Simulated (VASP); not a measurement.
Input of a VASP 6.6.1 run:

The input INCAR:

```
SYSTEM = SiGe4
  PREC = Accurate
  ENCUT = 520
  EDIFF = 1E-7
  ISMEAR = 0
  SIGMA = 0.1
  LREAL = .False.
  LASPH = .True.
  NELM = 60
  ALGO = Normal
  ISIF = 2
  LWAVE = .False.
  LCHARG = .False.
  LDIPOL = .True.
  IDIPOL = 3
  DIPOL = 0.5 0.5 0.346
  GGA = PE
  NBANDS = 38
```

Contents of KPOINTS:

```
regular mesh
0
Gamma
  7 7 1
  0 0 0
```

Contents of POSCAR:

```
SiGe4
1.0
    4.0740542171      0.0000000000      0.0000000000
    0.0000000000      4.0740542171      0.0000000000
    0.0000000000      0.0000000000     19.8557569412
Ge Si
4 1
Direct
    0.0000000000      0.5000000000      0.2014529092
    0.0000000000      0.0000000000      0.2739958843
    0.5000000000      0.0000000000      0.3493666172
    0.5000000000      0.5000000000      0.4208228861
    1.0000000000      0.6250000000      0.4833404872
```

Potentials or basis: VASP PAW PBE potentials, release 64 (Ge_d, Si).

The run is started by

```console
$ cat potpaw_PBE.64/Ge_d/POTCAR potpaw_PBE.64/Si/POTCAR > POTCAR
$ mpirun -np 1 vasp_std > vasp.out
```

(1) Predict the largest force.

(2) What does it give for the band gap on the k mesh?

Results:

(1) 0.485 eV/Å.

(2) zero (bands 30 and 31 overlap by 0.85 eV).

Time and hardware: the PBE single point behind this (5 atoms in its input) needed 3.4 min (wall time) on one MPI rank of Intel Xeon Platinum 8488C (Sapphire Rapids). The host was shared with other jobs, which can slow a run.
